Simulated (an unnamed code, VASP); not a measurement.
**One calculation of Os, two programs**

File INCAR:

```
ALGO = Normal
EDIFF = 1E-6
ENCUT = 520
GGA = CA
ISIF = 2
ISMEAR = -1
LASPH = True
LCHARG = True
LELF = True
LREAL = False
LVHAR = True
LWAVE = False
NBANDS = 15
NELM = 80
PREC = Accurate
SIGMA = 0.1
```

Contents of KPOINTS:

```
k-points
0
Gamma
  2 2 1
```

The input POSCAR:

```
Os
1.0
    2.7175247593      0.0000000000      0.0000000000
   -1.3587623796      2.3534454770      0.0000000000
    0.0000000000      0.0000000000      4.2844606214
Os
2
Direct
    0.3333333333      0.6666666667      0.2500000000
    0.6666666667      0.3333333333      0.7500000000
```

Input for the unnamed code:

```yaml
crystal:
  lattice:
    - [2.7175247593, 0.0, 0.0]
    - [-1.3587623796, 2.353445477, 0.0]
    - [0.0, 0.0, 4.2844606214]
  atoms:
    - { symbol: Os, position: [0.3333333333, 0.6666666667, 0.25] }
    - { symbol: Os, position: [0.6666666667, 0.3333333333, 0.75] }
hamiltonian:
  xc: lda
  pseudopotentials:
    kind: paw
    paw:
      Os: "pseudopotentials/Os.paw"
basis:
  ecutwfc: 420
  fft_grid_basis: typed
kpoints:
  mp_grid: { grid: [2, 2, 1], shift: [0, 0, 0] }
magnetization:
  spin_polarized: false
scf:
  occupations: { method: fermi_dirac, width: 0.1 }
  lower_state_search: "off"
output:
  stress: true
```

Alike in both runs: task single point; functional LDA; k mesh 2 × 2 × 1; occupations fermi-dirac, width 0.1 eV; no spin polarisation.

```csv
,VASP,unnamed code
version,VASP 6.6.1,unnamed code
potentials or method,"VASP PAW LDA potentials, release 64 (Os), cutoff 520 eV","plane waves (420 eV) with PAW, scalar-relativistic"
valence electrons in the cell,16,32
```

```tsv
	VASP	unnamed code	unnamed code less VASP
pressure (GPa)	8.9	9.1	+0.11
traceless stress, the component that is largest in VASP (GPa)	46.32	47.44	+1.114
```

LDA's correlation is that of Perdew and Zunger in VASP and of Perdew and Wang (1992) in the unnamed code. VASP's potentials hold 16 valence electrons a cell and the unnamed code's 32, so a difference there can come from the potentials and not from the codes.

The k mesh is coarse, so the values compare programs but aren't converged. Neither program's run includes spin-orbit coupling.

How long it took:

|  | unnamed code | VASP |
| --- | --- | --- |
| wall time | 0.27 s | not given |
| run on | 2 threads | 1 core |
| processor | Arm Neoverse V2 | Intel Xeon 6975P-C |
| launch command | `dft run input.yaml --threads 2 --pin off --max-ram 5120MiB --backend cpu --events-out ev --progress --plain --runs-dir out` | `mpirun -np 1 vasp_std > vasp.out` |

Each time is that of a single run on a host shared with other jobs, which can slow it. A time includes anything else that the run computed. The unnamed code was a development build. These times show the scale of the cost.
